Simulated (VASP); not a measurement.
Here is a VASP 6.6.1 calculation.

INCAR

```
  ALGO = Normal
  EDIFF = 1E-6
  ENCUT = 600
  GGA = PE
  GGA_COMPAT = F
  ISIF = 2
  ISMEAR = 0
  LASPH = T
  LCHARG = F
  LREAL = F
  LWAVE = F
  NBANDS = 23
  NELM = 120
  PREC = Accurate
  SIGMA = 0.15
```

Contents of KPOINTS:

```
k-points
0
Gamma
  4 4 4
```

Contents of POSCAR:

```
TaBiO
1.0
   -2.8485360683      1.9335809977      2.9025595081
    2.8485360683     -1.9335809977      2.9025595081
    2.8485360683      1.9335809977     -2.9025595081
Ta Bi O
1 1 1
Direct
    0.5000000000      0.0000000000      0.5000000000
    0.0000000000      0.5000000000      0.5000000000
    0.0000000000      0.0000000000      0.0000000000
```

Potentials or basis: VASP PAW PBE potentials, release 64 (Ta_pv, Bi_d, O).

Command:

```console
$ cat potpaw_PBE.64/Ta_pv/POTCAR potpaw_PBE.64/Bi_d/POTCAR potpaw_PBE.64/O/POTCAR > POTCAR
$ mpirun -np 1 vasp_std > vasp.out
```

(1) Predict the pressure.

(2) Predict the band gap on the k mesh.

Answers

(1) 0.2 GPa.

(2) zero (bands 16 and 17 overlap by 0.37 eV).

Caveat: the k points lie up to 0.49 Å⁻¹ apart; spin-orbit coupling is left out, which moves the levels of the heavy elements.

The PBE single point behind this (3 atoms in its input) took 18 s (wall time) on one MPI rank of Intel Xeon 8481C. The host was shared with other jobs, which can slow a run.
